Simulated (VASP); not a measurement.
# GdMn (Pm-3m) in VASP: single point with PBEsol+U

Aim: the single point of GdMn with PBEsol+U.

Program: VASP 6.6.1. These are calculated values, not measurements. Logs are shortened: lines on timing, memory, paths and dates and some standing lists are left out, and cuts for length are marked.

### 1 The cell of the first run

Symmetry: Pm-3m, No. 221, cubic system. Conventional cell: a = 3.448 Å, b = 3.448 Å, c = 3.448 Å, α = 90.00°, β = 90.00°, γ = 90.00°. Within 3.9 Å of Gd (site symmetry m-3m) lie 8 Mn at 2.99 Å and 6 Gd at 3.45 Å. Mn (site symmetry m-3m) has 8 Gd at 2.99 Å and 6 Mn at 3.45 Å within 3.9 Å.

### 2 Single point, PBEsol+U, collinear spin, ferrimagnetic start

INCAR

```
SYSTEM = GdMn
  ALGO = Normal
  EDIFF = 1E-6
  ENCUT = 680
  GGA = PS
  GGA_COMPAT = .FALSE.
  ISIF = 2
  ISMEAR = 0
  ISPIN = 2
  LASPH = .TRUE.
  LCHARG = .FALSE.
  LDAU = .TRUE.
  LDAUJ = 0 0
  LDAUL = -1 2
  LDAUPRINT = 1
  LDAUTYPE = 2
  LDAUU = 0 5
  LMAXMIX = 6
  LORBIT = 11
  LREAL = .FALSE.
  LWAVE = .FALSE.
  MAGMOM = 7 -3.5
  NBANDS = 28
  NELM = 200
  PREC = Accurate
  SIGMA = 0.05
```

KPOINTS

```
k-points
0
G
  10 10 10
  0 0 0
```

POSCAR

```
GdMn
1.0
    3.4475309497      0.0000000000      0.0000000000
    0.0000000000      3.4475309497      0.0000000000
    0.0000000000      0.0000000000      3.4475309497
Gd Mn
1 1
Direct
    0.0000000000      0.0000000000      0.0000000000
    0.5000000000      0.5000000000      0.5000000000
```

Potentials or basis: VASP PAW PBE potentials, release 64 (Gd, Mn_sv).

Command:

```bash
cat potpaw_PBE.64/Gd/POTCAR potpaw_PBE.64/Mn_sv/POTCAR > POTCAR
mpirun -np 1 vasp_std > vasp.out
```

OUTCAR:

```text
SYSTEM = GdMn
   EDIFF = 1E-6
   ENCUT = 680
   GGA = PS
   ISIF = 2
   ISMEAR = 0
   ISPIN = 2
   LASPH = .TRUE.
   LORBIT = 11
   LREAL = .FALSE.
   NELM = 200
   PREC = Accurate

 ion  position               nearest neighbor table
   1  0.000  0.000  0.000-   2 2.99   2 2.99   2 2.99   2 2.99   2 2.99   2 2.99   2 2.99   2 2.99

   2  0.500  0.500  0.500-   1 2.99   1 2.99   1 2.99   1 2.99   1 2.99   1 2.99   1 2.99   1 2.99

  LATTYP: Found a simple cubic cell.
 ALAT       =     3.4475309497

  Lattice vectors:

 A1 = (   3.4475309497,   0.0000000000,   0.0000000000)
 A2 = (   0.0000000000,   3.4475309497,   0.0000000000)
 A3 = (   0.0000000000,   0.0000000000,   3.4475309497)

Analysis of symmetry for initial positions (statically):
=====================================================================
 Subroutine PRICEL returns:
 Original cell was already a primitive cell.

 Routine SETGRP: Setting up the symmetry group for a
 simple cubic supercell.

 Subroutine GETGRP returns: Found 48 space group operations
 (whereof 48 operations were pure point group operations)
 out of a pool of 48 trial point group operations.

The static configuration has the point symmetry O_h .

Analysis of symmetry for dynamics (positions and initial velocities):
=====================================================================
 Subroutine PRICEL returns:
 Original cell was already a primitive cell.

 Routine SETGRP: Setting up the symmetry group for a
 simple cubic supercell.

 Subroutine GETGRP returns: Found 48 space group operations
 (whereof 48 operations were pure point group operations)
 out of a pool of 48 trial point group operations.

The dynamic configuration has the point symmetry O_h .

Analysis of structural, dynamic, and magnetic symmetry:
=====================================================================
 Subroutine PRICEL returns:
 Original cell was already a primitive cell.

 Routine SETGRP: Setting up the symmetry group for a
 simple cubic supercell.

 Subroutine GETGRP returns: Found 48 space group operations
 (whereof 48 operations were pure point group operations)
 out of a pool of 48 trial point group operations.

The overall configuration has the point symmetry O_h .

 Subroutine INISYM returns: Found 48 space group operations
 (whereof 48 operations are pure point group operations),
 and found     1 'primitive' translations

----------------------------------------------------------------------------------------

                                     Primitive cell

  volume of cell :      40.9755

  direct lattice vectors                    reciprocal lattice vectors
     3.447530950  0.000000000  0.000000000     0.290062661  0.000000000  0.000000000
     0.000000000  3.447530950  0.000000000     0.000000000  0.290062661  0.000000000
     0.000000000  0.000000000  3.447530950     0.000000000  0.000000000  0.290062661

  length of vectors
     3.447530950  3.447530950  3.447530950     0.290062661  0.290062661  0.290062661

  position of ions in fractional coordinates (direct lattice)
     0.000000000  0.000000000  0.000000000
     0.500000000  0.500000000  0.500000000

  ion indices of the primitive-cell ions
   primitive index   ion index
                 1           1
                 2           2

----------------------------------------------------------------------------------------
[... 64 lines left out ...]
   ISPIN  =      2    spin polarized calculation?
   LNONCOLLINEAR =      F non collinear calculations
   LSORBIT =      F    spin-orbit coupling
   LASPH  =      T    aspherical Exc in radial PAW
   ENCUT  =  680.0 eV  49.98 Ry    7.07 a.u.   7.33  7.33  7.33*2*pi/ulx,y,z
   NELM   =    200;   NELMIN=  2; NELMDL= -5     # of ELM steps
   EDIFF  = 0.1E-05   stopping-criterion for ELM
   LREAL  =      F    real-space projection
   EDIFFG = 0.1E-04   stopping-criterion for IOM
   NSW    =      0    number of steps for IOM
   IBRION =     -1    ionic relax: 0-MD 1-quasi-New 2-CG
   NFREE  =      0    steps in history (QN), initial steepest desc. (CG)
   ISIF   =      2    stress and relaxation
   ISYM   =      2    0-nonsym 1-usesym 2-fastsym
   POTIM  = 0.5000    time-step for ionic-motion
   TEBEG  =    0.0;   TEEND  =   0.0 temperature during run
   PSTRESS=    0.0 pullay stress
   NELECT =      33.0000    total number of electrons
   NUPDOWN=      -1.0000    fix difference up-down
   EMIN   =  10.00;   EMAX   =-10.00  energy-range for DOS
   EFERMI =   0.00;   METHOD = LEGACY
   ISMEAR =     0;   SIGMA  =   0.05  broadening in eV -4-tet -1-fermi 0-gaus
   EFERMI_NEDOS =   21; number of points for ismear=-14 and -15
   IALGO  =     38    algorithm
   IMIX   =      4    mixing-type and parameters
     AMIX     =   0.40;   BMIX     =  1.00
     AMIX_MAG =   1.60;   BMIX_MAG =  1.00
  volume/ion in A,a.u.               =      20.49       138.26
  Fermi-wavevector in a.u.,A,eV,Ry     =   1.523134  2.878305 31.564641  2.319936
  Thomas-Fermi vector in A             =   2.631618
   LORBIT       =     11    0 simple, 1 ext, 2 COOP (PROOUT), +10 PAW based schemes
 LDA+U is selected, type is set to LDAUTYPE =  2
   angular momentum for each species LDAUL =    -1    2
   U (eV)           for each species LDAUU =   0.0  5.0
   J (eV)           for each species LDAUJ =   0.0  0.0
   GGA     = PS    functional components
   LHFCALC =     F    Hartree Fock is set to
   AEXX    =    0.0000 exact exchange contribution
   IVDW    =     0    specifies the selected vdW correction
   LEPSILON=     F    determine dielectric tensor
   LRPA    =     F    only Hartree local field effects (RPA)
 spin polarized calculation
 Gauss-broadening in eV      SIGMA  =   0.05
  energy-cutoff  :      680.00
  volume of cell :       40.98
 maximum number of plane-waves:      1671
 NGX is ok and might be reduce to    30

atom =   2  type =  2  l = 2

 onsite density matrix

spin component  1

  0.0303  0.0000 -0.0000 -0.0000 -0.0000
  0.0000  0.0303  0.0000 -0.0000 -0.0000
 -0.0000  0.0000  0.0810  0.0000  0.0000
 -0.0000 -0.0000  0.0000  0.0303 -0.0000
 -0.0000 -0.0000  0.0000 -0.0000  0.0810

spin component  2

  0.8766 -0.0000 -0.0000  0.0000  0.0000
 -0.0000  0.8766 -0.0000  0.0000 -0.0000
 -0.0000 -0.0000  0.8806 -0.0000 -0.0000
  0.0000  0.0000 -0.0000  0.8766  0.0000
  0.0000 -0.0000 -0.0000  0.0000  0.8806

 occupancies and eigenvectors

  o =  0.0303  v =  1.0000  0.0000  0.0000  0.0000  0.0000  0.0000  0.0000  0.0000  0.0000  0.0000      0.0000  0.0000  0.0000  0.0000  0.0000  0.0000  0.0000  0.0000  0.0000  0.0000
  o =  0.0303  v =  0.0000  0.0138 -0.0000  0.9999  0.0000  0.0000  0.0000  0.0000  0.0000  0.0000      0.0000  0.0000  0.0000  0.0000  0.0000  0.0000  0.0000  0.0000  0.0000  0.0000
  o =  0.0303  v =  0.0000 -0.9999  0.0000  0.0138 -0.0000  0.0000  0.0000  0.0000  0.0000  0.0000      0.0000  0.0000  0.0000  0.0000  0.0000  0.0000  0.0000  0.0000  0.0000  0.0000
  o =  0.0810  v =  0.0000  0.0000 -0.0049  0.0000 -1.0000  0.0000  0.0000  0.0000  0.0000  0.0000      0.0000  0.0000  0.0000  0.0000  0.0000  0.0000  0.0000  0.0000  0.0000  0.0000
  o =  0.0810  v =  0.0000 -0.0000  1.0000  0.0000 -0.0049  0.0000  0.0000  0.0000  0.0000  0.0000      0.0000  0.0000  0.0000  0.0000  0.0000  0.0000  0.0000  0.0000  0.0000  0.0000
  o =  0.8766  v =  0.0000  0.0000  0.0000  0.0000  0.0000  0.0000 -0.0709 -0.0000  0.9975  0.0000      0.0000  0.0000  0.0000  0.0000  0.0000  0.0000  0.0000  0.0000  0.0000  0.0000
  o =  0.8766  v =  0.0000  0.0000  0.0000  0.0000  0.0000  0.0000 -0.9975  0.0000 -0.0709 -0.0000      0.0000  0.0000  0.0000  0.0000  0.0000  0.0000  0.0000  0.0000  0.0000  0.0000
  o =  0.8766  v =  0.0000  0.0000  0.0000  0.0000  0.0000  1.0000  0.0000  0.0000  0.0000  0.0000      0.0000  0.0000  0.0000  0.0000  0.0000  0.0000  0.0000  0.0000  0.0000  0.0000
  o =  0.8806  v =  0.0000  0.0000  0.0000  0.0000  0.0000  0.0000  0.0000  0.9850  0.0000 -0.1728      0.0000  0.0000  0.0000  0.0000  0.0000  0.0000  0.0000  0.0000  0.0000  0.0000
  o =  0.8806  v =  0.0000  0.0000  0.0000  0.0000  0.0000  0.0000 -0.0000  0.1728 -0.0000  0.9850      0.0000  0.0000  0.0000  0.0000  0.0000  0.0000  0.0000  0.0000  0.0000  0.0000

 number of electron      32.9999984 magnetization       3.1170792

 Free energy of the ion-electron system (eV)
  ---------------------------------------------------
  ext. energy  EPLUGINS =         0.00000000
  ---------------------------------------------------
  free energy    TOTEN  =       -18.50747188 eV

  energy without entropy =      -18.50340072  energy(sigma->0) =      -18.50543630

 E-fermi :   6.4637     XC(G=0): -11.6072

 val. band max:        6.4624946711   @ k =   0.5000   0.3000   0.2000
 cond. band min:       6.4646694628   @ k =   0.4000   0.3000   0.2000
 fundamental gap:      0.0021747917
 Fermi energy:         6.4636760279

 spin component 1

 k-point     1 :       0.0000    0.0000    0.0000
  band No.  band energies     occupation
      1     -70.8278      1.00000
      2     -39.7469      1.00000
      3     -39.7469      1.00000
      4     -39.7469      1.00000
      5     -38.2999      1.00000
      6     -15.5106      1.00000
[... 1481 lines left out ...]
     27      13.5836      0.00000
     28      16.7921      0.00000

 [... further k-points ...]
[... 5 lines left out ...]
  --------------------------------------------------------------------------------------
  -------------------------------------------------------------------------------------
  Total        3.1600612      3.1600612      3.1600612      0.0000000     -0.0000000      0.0000000
  in kB      123.5610381    123.5610381    123.5610381      0.0000000     -0.0000000      0.0000000
  external PRESSURE =     123.5610381 kB  Pullay stress =       0.0000000 kB

 VOLUME and BASIS-vectors are now :
 -----------------------------------------------------------------------------
  energy-cutoff  :      680.00
  volume of cell :       40.98
      direct lattice vectors                 reciprocal lattice vectors
     3.447530950  0.000000000  0.000000000     0.290062661  0.000000000  0.000000000
     0.000000000  3.447530950  0.000000000     0.000000000  0.290062661  0.000000000
     0.000000000  0.000000000  3.447530950     0.000000000  0.000000000  0.290062661

 POSITION                                       TOTAL-FORCE (eV/Angst)
 -----------------------------------------------------------------------------------
      0.00000      0.00000      0.00000         0.000000      0.000000      0.000000
      1.72377      1.72377      1.72377         0.000000      0.000000      0.000000
 -----------------------------------------------------------------------------------
    total drift:                                0.000000      0.000000      0.000000

  FREE ENERGIE OF THE ION-ELECTRON SYSTEM (eV)
  ---------------------------------------------------
  free  energy   TOTEN  =       -18.5074718752 eV

  energy  without entropy=      -18.5034007153  energy(sigma->0) =      -18.50543630

 total charge

# of ion       s       p       d       f       tot
--------------------------------------------------
    1        2.074   5.558   0.724   6.969  15.326
    2        2.258   6.028   4.621   0.000  12.907
--------------------------------------------------
tot          4.333  11.586   5.345   6.969  28.233

 magnetization (x)

# of ion       s       p       d       f       tot
--------------------------------------------------
    1        0.016  -0.069   0.276   6.791   7.014
    2       -0.050  -0.012  -4.120   0.000  -4.182
--------------------------------------------------
tot         -0.034  -0.081  -3.844   6.791   2.832
```

It took 3.4 min on 1 thread of Intel Xeon Platinum 8488C (Sapphire Rapids), shared host; peak memory 0.31 GiB.

Results:

| Quantity | Value |
| --- | --- |
| Free energy | -18.5075 eV |
| Pressure | 12.4 GPa |
| Net moment | 3.12 μB per cell |
| Site moments | Gd +7.01; Mn -4.18 μB |
| Valence electrons inside the program's atomic spheres | Gd 15.33; Mn 12.91 |

Levels at points of the mesh, in eV from the Fermi level:
Spin up:
```
           k point  band 15  band 16  band 17  band 18  band 19  band 20  band 21  band 22
(0.00, 0.00, 0.00)    -4.35    -4.31    -2.24    -2.24     2.04     2.04     2.04     3.53
(0.50, 0.00, 0.00)    -4.27    -3.47    -2.23    -0.40     0.93     1.62     1.62     2.43
(0.50, 0.50, 0.00)    -4.27    -3.66    -1.93     0.32     0.32     1.18     1.18     3.01
(0.50, 0.50, 0.50)    -4.29    -2.04    -2.04    -2.04     1.41     1.41     1.41     3.28
```
Spin down:
```csv
k point,band 12,band 13,band 14,band 15,band 16,band 17,band 18,band 19
"(0.00, 0.00, 0.00)",-4.93,-4.93,-4.93,0.86,0.86,0.86,0.88,0.88
"(0.50, 0.00, 0.00)",-4.98,-4.87,-2.99,-1.95,0.83,0.90,0.90,0.95
"(0.50, 0.50, 0.00)",-5.25,-4.50,-2.55,0.38,0.38,0.83,0.90,0.90
"(0.50, 0.50, 0.50)",-4.48,-4.48,-1.81,-1.81,-1.81,0.19,0.91,0.91
```

Eigenvalues of the final occupation matrices:
```tsv
site	spin	trace	eigenvalues
site 2 d	1	0.25	0.03 0.03 0.03 0.08 0.08
site 2 d	2	4.39	0.88 0.88 0.88 0.88 0.88
```

Caveat: the cell stands under pressure; the PAW data sets were made with another functional, which shifts forces and pressure a little; spin-orbit coupling is left out, which moves the levels of the heavy elements.
